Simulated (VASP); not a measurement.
**InSb: single point with PBEsol**

Crystal: InSb.

```xyz
4
Lattice="4.5813 0.0000 0.0000 0.0000 6.4789 0.0000 0.0000 0.0000 4.6438" Properties=species:S:1:pos:R:3 pbc="T T T"
In    0.0000    0.0000    0.0000
In    2.2906    3.2394    2.3219
Sb    0.0000    1.6197    2.3219
Sb    2.2906    4.8592    0.0000
```

```
Program             : VASP 6.6.1
Task                : single point
Functional          : PBEsol
Potentials or basis : VASP PAW PBE potentials, release 64 (In_d, Sb)
Cutoff              : 500 eV
k mesh              : 4 × 4 × 4
Occupations         : gaussian, width 0.1 eV
Spin                : no spin polarisation
```

The pressure is 0.4 GPa and the largest force is 0.105 eV/Å. The band gap on the k mesh is 0.01 eV.

Forces on the atoms (eV/Å):
```
In   0.000  0.105  0.000
In   0.000  0.105  0.000
Sb   0.000 -0.105  0.000
Sb   0.000 -0.105  0.000
```

Stress tensor (GPa, compression positive):
```
 1.24  0.00  0.00
 0.00  0.12  0.00
 0.00  0.00 -0.03
```

Levels at points of the mesh, in eV from the valence-band top:
```
           k point  band 15  band 16  band 17  band 18  band 19  band 20  band 21  band 22
(0.00, 0.00, 0.00)    -2.21    -0.35    -0.03     0.00     0.01     1.18     1.30     2.85
(0.50, 0.00, 0.00)    -2.71    -2.71    -1.10    -1.10     1.87     1.87     4.35     4.35
(0.00, 0.50, 0.00)    -1.48    -1.48    -1.40    -1.40     1.47     1.47     2.43     2.43
(0.50, 0.50, 0.00)    -1.04    -1.04    -1.01    -1.01     0.40     0.40     3.69     3.69
(0.00, 0.00, 0.50)    -2.72    -2.72    -1.05    -1.05     1.98     1.98     4.39     4.39
(0.50, 0.00, 0.50)    -2.24    -2.24    -2.23    -2.23     1.28     1.28     1.28     1.28
(0.00, 0.50, 0.50)    -1.00    -1.00    -0.95    -0.95     0.48     0.48     3.75     3.75
(0.50, 0.50, 0.50)    -2.84    -2.84    -2.72    -2.72     3.46     3.46     3.93     3.93
```

Wall time 2.6 min on 1 thread of Oxide Virtual Turin-like Processor (shared host), peak memory 0.25 GiB.

Caveat: the smearing spreads over this small gap; semilocal functionals underestimate gaps, and a narrow one can read as zero; the PAW data sets were made with another functional, which shifts forces and pressure a little; spin-orbit coupling is left out, which moves the levels of the heavy elements. A k mesh can miss the band edges.
